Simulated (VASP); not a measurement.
# Al9H in VASP: further runs

Runs on Al9H. Level: PBE. Tasks: single point.

Program: VASP 6.6.1. These are calculated values, not measurements. Logs are shortened: lines on timing, memory, paths and dates and some standing lists are left out, and cuts for length are marked.

## Step 1: The cell of the first run

The cell holds a slab with vacuum, 20 atoms: a = 5.707 Å, b = 9.806 Å, c = 22.790 Å, α = 90.00°, β = 90.00°, γ = 98.37°.

## Step 2: Single point, PBE

Input file INCAR:

```
SYSTEM = Al9H
PREC     = Accurate       ! precision mode
ENCUT    = 520            ! plane-wave cutoff, eV
EDIFF    = 1E-6           ! SCF threshold, eV
ISMEAR   = 0              ! smearing method
SIGMA    = 0.1            ! smearing width, eV
LREAL    = Auto         
LASPH    = .True.         ! aspherical terms in the spheres
NELM     = 80             ! most SCF steps
ALGO     = Normal         ! electronic algorithm
ISIF     = 2              ! what is computed and relaxed
LWAVE    = .False.        ! write WAVECAR
LCHARG   = .False.        ! write CHGCAR
LDIPOL   = .True.       
IDIPOL   = 3            
DIPOL    = 0.5 0.5 0.300
GGA      = PE             ! functional
NBANDS   = 44             ! bands
```

Input file KPOINTS:

```
regular mesh
0
Gamma
  5 3 1
  0 0 0
```

Input file POSCAR:

```
Al9H
1.0
    5.7070863106      0.0000000000      0.0000000000
   -1.4267715776      9.7014842380      0.0000000000
    0.0000000000      0.0000000000     22.7903703519
Al H
18 2
Direct
    0.2662216041      0.0648864163      0.1755127248
    0.7662216041      0.0648864163      0.1755127248
    0.3354806058      0.3419224231      0.2192029854
    0.8354806058      0.3419224231      0.2192029854
    0.1493324061      0.5973296244      0.2279410375
    0.6493324061      0.5973296244      0.2279410375
    0.4631842064      0.8527368258      0.2366790896
    0.9631842065      0.8527368258      0.2366790896
    0.0319772093      0.1277109169      0.2808262502
    0.5319772093      0.1277109169      0.2808262502
    0.0997917601      0.4042231294      0.3301071124
    0.5997917601      0.4042231294      0.3301071124
    0.4144000537      0.6596656514      0.3369822081
    0.9144000537      0.6596656514      0.3369822081
    0.2263076916      0.9110819252      0.3449259130
    0.7263076916      0.9110819252      0.3449259130
    0.2962427243      0.1814072004      0.3857054631
    0.7962427243      0.1814072004      0.3857054631
    0.6062643800      0.2895085324      0.4616147166
    0.6062643800      0.5597556849      0.4616147166
```

Potentials or basis: VASP PAW PBE potentials, release 64 (Al, H).

Launch:

```bash
$ cat potpaw_PBE.64/Al/POTCAR potpaw_PBE.64/H/POTCAR > POTCAR
$ mpirun -np 1 vasp_std > vasp.out
```

OUTCAR:

```text
SYSTEM = Al9H
   PREC = Accurate
   ENCUT = 520
   EDIFF = 1E-6
   ISMEAR = 0
   LREAL = Auto
   LASPH = .True.
   NELM = 80
   ISIF = 2
   GGA = PE

 ion  position               nearest neighbor table
   1  0.266  0.065  0.176-   2 2.85   2 2.85   9 2.86  10 2.86   7 2.87   8 2.87   3 2.87
   2  0.766  0.065  0.176-   1 2.85   1 2.85  10 2.86   9 2.86   8 2.87   7 2.87   4 2.87
   3  0.335  0.342  0.219-   4 2.85   4 2.85   6 2.87   5 2.87   1 2.87   9 2.89  10 2.89  12 2.96
                            11 2.97
   4  0.835  0.342  0.219-   3 2.85   3 2.85   5 2.87   6 2.87   2 2.87  10 2.89   9 2.89  11 2.96
                            12 2.97
   5  0.149  0.597  0.228-   6 2.85   6 2.85   4 2.87   3 2.87   8 2.87   7 2.87  13 2.93  14 2.93
                            11 2.99
   6  0.649  0.597  0.228-   5 2.85   5 2.85   3 2.87   4 2.87   7 2.87   8 2.87  14 2.93  13 2.93
                            12 2.99
   7  0.463  0.853  0.237-  10 2.85   8 2.85   8 2.85   1 2.87   2 2.87   5 2.87   6 2.87  16 2.90
                            15 2.91  13 2.96
   8  0.963  0.853  0.237-   9 2.85   7 2.85   7 2.85   1 2.87   2 2.87   5 2.87   6 2.87  15 2.90
                            16 2.91  14 2.96
   9  0.032  0.128  0.281-  18 2.83  17 2.83   8 2.85  10 2.85  10 2.85   1 2.86   2 2.86   3 2.89
                             4 2.89  11 2.91  15 2.93  16 2.93
  10  0.532  0.128  0.281-  17 2.83  18 2.83   7 2.85   9 2.85   9 2.85   2 2.86   1 2.86   4 2.89
                             3 2.89  12 2.91  16 2.93  15 2.93
  11  0.100  0.404  0.330-  12 2.85  12 2.85  14 2.86  13 2.87  18 2.88  17 2.89   9 2.91   4 2.96
                             3 2.97   5 2.99
  12  0.600  0.404  0.330-  11 2.85  11 2.85  13 2.86  14 2.87  17 2.88  18 2.89  10 2.91   3 2.96
                             4 2.97   6 2.99
  13  0.414  0.660  0.337-  16 2.83  15 2.83  14 2.85  14 2.85  12 2.86  11 2.87   5 2.93   6 2.93
                             7 2.96
  14  0.914  0.660  0.337-  15 2.83  16 2.83  13 2.85  13 2.85  11 2.86  12 2.87   6 2.93   5 2.93
                             8 2.96
  15  0.226  0.911  0.345-  17 2.78  14 2.83  13 2.83  16 2.85  16 2.85   8 2.90   7 2.91   9 2.93
                            10 2.93
  16  0.726  0.911  0.345-  18 2.78  13 2.83  14 2.83  15 2.85  15 2.85   7 2.90   8 2.91  10 2.93
                             9 2.93
  17  0.296  0.181  0.386-  15 2.78  10 2.83   9 2.83  18 2.85  18 2.85  12 2.88  11 2.89
  18  0.796  0.181  0.386-  16 2.78   9 2.83  10 2.83  17 2.85  17 2.85  11 2.88  12 2.89
  19  0.606  0.290  0.462-
  20  0.606  0.560  0.462-

  LATTYP: Found a simple monoclinic cell.
 ALAT       =     5.7070863106
 B/A-ratio  =     3.9933460108
 C/A-ratio  =     1.7181865166
 COS(beta)  =    -0.1455022476

  Lattice vectors:

 A1 = (   5.7070863106,   0.0000000000,   0.0000000000)
 A2 = (   0.0000000000,   0.0000000000, -22.7903703519)
 A3 = (  -1.4267715776,   9.7014842380,   0.0000000000)

Analysis of symmetry for initial positions (statically):
=====================================================================
 Subroutine PRICEL returns:
 Original cell was already a primitive cell.

 Routine SETGRP: Setting up the symmetry group for a
 simple monoclinic supercell.

 Subroutine GETGRP returns: Found  1 space group operations
 (whereof  1 operations were pure point group operations)
 out of a pool of  4 trial point group operations.

The static configuration has the point symmetry C_1 .

Analysis of symmetry for dynamics (positions and initial velocities):
=====================================================================
 Subroutine PRICEL returns:
 Original cell was already a primitive cell.

 Routine SETGRP: Setting up the symmetry group for a
 simple monoclinic supercell.

 Subroutine GETGRP returns: Found  1 space group operations
 (whereof  1 operations were pure point group operations)
 out of a pool of  4 trial point group operations.

The dynamic configuration has the point symmetry C_1 .

 Subroutine INISYM returns: Found  1 space group operations
 (whereof  1 operations are pure point group operations),
 and found     1 'primitive' translations

----------------------------------------------------------------------------------------

                                     Primitive cell

  volume of cell :    1261.8392

  direct lattice vectors                    reciprocal lattice vectors
     5.707086311  0.000000000  0.000000000     0.175220760  0.025769253  0.000000000
    -1.426771578  9.701484238  0.000000000     0.000000000  0.103077011  0.000000000
     0.000000000  0.000000000 22.790370352     0.000000000  0.000000000  0.043878181

  length of vectors
     5.707086311  9.805838748 22.790370352     0.177105531  0.103077011  0.043878181

  position of ions in fractional coordinates (direct lattice)
     0.266221604  0.064886416  0.175512725
     0.766221604  0.064886416  0.175512725
     0.335480606  0.341922423  0.219202985
     0.835480606  0.341922423  0.219202985
     0.149332406  0.597329624  0.227941038
     0.649332406  0.597329624  0.227941038
[... 12 lines left out ...]
     0.606264380  0.289508532  0.461614717
     0.606264380  0.559755685  0.461614717

  ion indices of the primitive-cell ions
   primitive index   ion index
                 1           1
                 2           2
                 3           3
                 4           4
                 5           5
                 6           6
[... 12 lines left out ...]
                19          19
                20          20

----------------------------------------------------------------------------------------

 KPOINTS: regular mesh

Automatic generation of k-mesh.
 Grid dimensions read from file:
 generate k-points for:    5    3    1

 Generating k-lattice:

  Cartesian coordinates                     Fractional coordinates (reciprocal lattice)
     0.035044152  0.005153851  0.000000000     0.200000000 -0.000000000  0.000000000
     0.000000000  0.034359004  0.000000000     0.000000000  0.333333333  0.000000000
     0.000000000  0.000000000  0.043878181     0.000000000  0.000000000  1.000000000

  Length of vectors
     0.035421106  0.034359004  0.043878181

  Shift w.r.t. Gamma in fractional coordinates (k-lattice)
     0.000000000  0.000000000  0.000000000

 Subroutine IBZKPT returns following result:
 ===========================================

 Found      8 irreducible k-points:

 Following reciprocal coordinates:
            Coordinates               Weight
  0.000000  0.000000  0.000000      1.000000
  0.200000 -0.000000  0.000000      2.000000
  0.400000 -0.000000  0.000000      2.000000
  0.000000  0.333333  0.000000      2.000000
  0.200000  0.333333  0.000000      2.000000
  0.400000  0.333333  0.000000      2.000000
 -0.400000  0.333333  0.000000      2.000000
 -0.200000  0.333333  0.000000      2.000000
   k-points           NKPTS =      8   k-points in BZ     NKDIM =      8   number of bands    NBANDS=     44
   number of dos      NEDOS =    301   number of ions     NIONS =     20
   total plane-waves  NPLWV = 604800
   dimension x,y,z NGX =    42 NGY =   80 NGZ =  180
   dimension x,y,z NGXF=    84 NGYF=  160 NGZF=  360
   ions per type =              18   2
   NGX,Y,Z   is equivalent  to a cutoff of  12.23, 13.56, 13.13 a.u.
   NGXF,Y,Z  is equivalent  to a cutoff of  24.47, 27.13, 26.26 a.u.
 SYSTEM =  Al9H
   PREC   = accura    normal or accurate (medium, high low for compatibility)
   ISTART =      0    job   : 0-new  1-cont  2-samecut
   ICHARG =      2    charge: 1-file 2-atom 10-const
   ISPIN  =      1    spin polarized calculation?
   LNONCOLLINEAR =      F non collinear calculations
   LSORBIT =      F    spin-orbit coupling
   LASPH  =      T    aspherical Exc in radial PAW
   ENCUT  =  520.0 eV  38.22 Ry    6.18 a.u.  10.61 18.23 42.37*2*pi/ulx,y,z
   NELM   =     80;   NELMIN=  2; NELMDL= -5     # of ELM steps
   EDIFF  = 0.1E-05   stopping-criterion for ELM
   LREAL  =      T    real-space projection
   EDIFFG = 0.1E-04   stopping-criterion for IOM
   NSW    =      0    number of steps for IOM
   IBRION =     -1    ionic relax: 0-MD 1-quasi-New 2-CG
   NFREE  =      0    steps in history (QN), initial steepest desc. (CG)
   ISIF   =      2    stress and relaxation
   ISYM   =      2    0-nonsym 1-usesym 2-fastsym
   POTIM  = 0.5000    time-step for ionic-motion
   TEBEG  =    0.0;   TEEND  =   0.0 temperature during run
   PSTRESS=    0.0 pullay stress
   NELECT =      56.0000    total number of electrons
   NUPDOWN=      -1.0000    fix difference up-down
   EMIN   =  10.00;   EMAX   =-10.00  energy-range for DOS
   EFERMI =   0.00;   METHOD = LEGACY
   ISMEAR =     0;   SIGMA  =   0.10  broadening in eV -4-tet -1-fermi 0-gaus
   EFERMI_NEDOS =   21; number of points for ismear=-14 and -15
   IALGO  =     38    algorithm
   IMIX   =      4    mixing-type and parameters
     AMIX     =   0.40;   BMIX     =  1.00
     AMIX_MAG =   1.60;   BMIX_MAG =  1.00
  volume/ion in A,a.u.               =      63.09       425.77
  Fermi-wavevector in a.u.,A,eV,Ry     =   0.579610  1.095305  4.570853  0.335948
  Thomas-Fermi vector in A             =   1.623387
   LORBIT       =      0    0 simple, 1 ext, 2 COOP (PROOUT), +10 PAW based schemes
   GGA     = PE    functional components
   LHFCALC =     F    Hartree Fock is set to
   AEXX    =    0.0000 exact exchange contribution
   IVDW    =     0    specifies the selected vdW correction
   LEPSILON=     F    determine dielectric tensor
   LRPA    =     F    only Hartree local field effects (RPA)
 non-spin polarized calculation
 Gauss-broadening in eV      SIGMA  =   0.10
  energy-cutoff  :      520.00
  volume of cell :     1261.84
 maximum number of plane-waves:     34010
   NGX = 21   NGY = 37   NGZ = 85

 dipolmoment           0.000000      0.000000     -0.103414 electrons x Angstroem

 number of electron      56.0000000 magnetization

 dipolmoment           0.000000      0.000000      0.349242 electrons x Angstroem

 Free energy of the ion-electron system (eV)
  ---------------------------------------------------
  ext. energy  EPLUGINS =         0.00000000
  ---------------------------------------------------
  free energy    TOTEN  =       -64.41391651 eV

  energy without entropy =      -64.34920831  energy(sigma->0) =      -64.38156241

 E-fermi :  -1.6546     XC(G=0):  -3.4342

 val. band max:       -1.6696127566   @ k =   0.0000   0.3333   0.0000
 cond. band min:      -1.6346432724   @ k =   0.2000   0.3333   0.0000
 fundamental gap:      0.0349694842
 Fermi energy:        -1.6546261549

 k-point     1 :       0.0000    0.0000    0.0000
  band No.  band energies     occupation
      1     -11.7058      2.00000
      2     -10.1804      2.00000
      3     -10.0546      2.00000
      4      -9.4220      2.00000
      5      -7.6100      2.00000
      6      -7.5802      2.00000
[... 32 lines left out ...]
     39       0.4404      0.00000
[... 300 lines left out ...]
     39       0.4991      0.00000
     40       0.6234      0.00000
 [bands above 40 left out]

------------------------ aborting loop because EDIFF is reached ----------------------------------------

 vacuum level on the upper side and lower side of the slab       (xc-potential included)         0.487        -0.631

  FORCE on cell =-STRESS in cart. coord.  units (eV):
  Direction    XX          YY          ZZ          XY          YZ          ZX
  --------------------------------------------------------------------------------------
  -------------------------------------------------------------------------------------
  Total      -13.6877583    -14.4363132     -3.5890697      0.7417898     -1.8381381      0.3094392
  in kB      -17.3795650    -18.3300172     -4.5570990      0.9418624     -2.3339132      0.3928999
  external PRESSURE =     -13.4222271 kB  Pullay stress =       0.0000000 kB

 VOLUME and BASIS-vectors are now :
 -----------------------------------------------------------------------------
  energy-cutoff  :      520.00
  volume of cell :     1261.84
      direct lattice vectors                 reciprocal lattice vectors
     5.707086311  0.000000000  0.000000000     0.175220760  0.025769253  0.000000000
    -1.426771578  9.701484238  0.000000000     0.000000000  0.103077011  0.000000000
     0.000000000  0.000000000 22.790370352     0.000000000  0.000000000  0.043878181

 POSITION                                       TOTAL-FORCE (eV/Angst)
 -----------------------------------------------------------------------------------
      1.42677      0.62949      4.00000        -0.241070      0.126152     -0.075522
      4.28031      0.62949      4.00000         0.247029      0.192565     -0.034311
      1.42677      3.31715      4.99572         0.032849     -0.012801      0.019687
      4.28031      3.31715      4.99572        -0.025192     -0.012276     -0.026795
      0.00000      5.79498      5.19486        -0.013758     -0.048180      0.024227
      2.85354      5.79498      5.19486         0.010837     -0.147751      0.086017
[... 12 lines left out ...]
      3.04694      2.80866     10.52037         0.156760     -0.575207     -1.239490
      2.66136      5.43046     10.52037         0.008094     -0.187855     -0.749214
 -----------------------------------------------------------------------------------
    total drift:                               -0.008095     -0.031818     -0.007482

  FREE ENERGIE OF THE ION-ELECTRON SYSTEM (eV)
  ---------------------------------------------------
  free  energy   TOTEN  =       -64.4139165130 eV

  energy  without entropy=      -64.3492083138  energy(sigma->0) =      -64.38156241

 vacuum level on the upper side and lower side of the slab         3.670         2.526
```

Run time: 13 min. Hardware: 1 thread of AMD EPYC 9R45 (Zen 5), shared host; peak memory 1.2 GiB.

Results:

```
Free energy            : -64.4139 eV
Largest force          : 1.375 eV/Å
Band gap on the k mesh : zero (bands 28 and 29 overlap by 0.66 eV)
```

Forces on the atoms (eV/Å):
```
Al  -0.241  0.126 -0.076
Al   0.247  0.193 -0.034
Al   0.033 -0.013  0.020
Al  -0.025 -0.012 -0.027
Al  -0.014 -0.048  0.024
Al   0.011 -0.148  0.086
Al  -0.067 -0.044 -0.082
Al   0.038 -0.030 -0.148
Al   0.034 -0.057 -0.151
Al  -0.046  0.136  0.169
Al   0.013 -0.100  0.019
Al  -0.009  0.024  0.119
Al   0.064 -0.096  0.399
Al  -0.036 -0.052  0.239
Al  -0.014  0.043  0.030
Al   0.030  0.058  0.088
Al   0.060  0.279  0.437
Al  -0.241  0.505  0.876
H    0.157 -0.575 -1.239
H    0.008 -0.188 -0.749
```

Levels at points of the mesh, in eV from the Fermi level:
```
           k point  band 24  band 25  band 26  band 27  band 28  band 29  band 30  band 31  band 32  band 33
(0.00, 0.00, 0.00)    -1.22    -1.06    -0.95    -0.69    -0.56    -0.50    -0.23     0.03     0.36     1.26
```

(Part 1 of 2 ends here.)

The gap in the log of VASP goes by the Fermi energy; the results here count the filled bands.